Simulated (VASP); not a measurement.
Input of a VASP 6.6.1 run:

The input INCAR:

```
SYSTEM = P
PREC = Accurate ; ENCUT = 500
EDIFF = 1E-7 ; ISMEAR = 0
SIGMA = 0.1 ; LREAL = .FALSE.
LASPH = .TRUE. ; NELM = 120
ALGO = Normal ; ISIF = 3
LWAVE = .FALSE. ; LCHARG = .FALSE.
GGA = PS ; IVDW = 12
IBRION = 2 ; NSW = 70
EDIFFG = -0.004 ; PSTRESS = 480.0
GGA_COMPAT = .FALSE. ; NELMIN = 4
```

Contents of KPOINTS:

```
regular mesh
0
G
  24 24 24
  0 0 0
```

File POSCAR:

```
P
1.0
   -1.3676220478      1.3676220478      1.3676220478
    1.3676220478     -1.3676220478      1.3676220478
    1.3676220478      1.3676220478     -1.3676220478
P
1
Direct
    0.0000000000      0.0000000000      0.0000000000
```

Potentials or basis: VASP PAW PBE potentials, release 64 (P).

Run with:

```bash
$ cat potpaw_PBE.64/P/POTCAR > POTCAR
$ mpirun -np 1 vasp_std > vasp.out
```

(1) Estimate the space group after relaxing (to 0.1 Å).

(2) What does it give for the relaxed cell?

## Answers

(1) Im-3m (No. 229).

(2) a = 2.369 Å, b = 2.369 Å, c = 2.369 Å, α = 109.47°, β = 109.47°, γ = 109.47°.

Caveat: an odd number of electrons without spin polarisation forces a metal; a magnetic or distorted state may lie lower.

Timing: the PBEsol+D3(BJ) cell relaxation behind this needed 47 s of wall time on one MPI rank of Intel Xeon (Emerald Rapids). The host was shared with other jobs, which can slow a run.
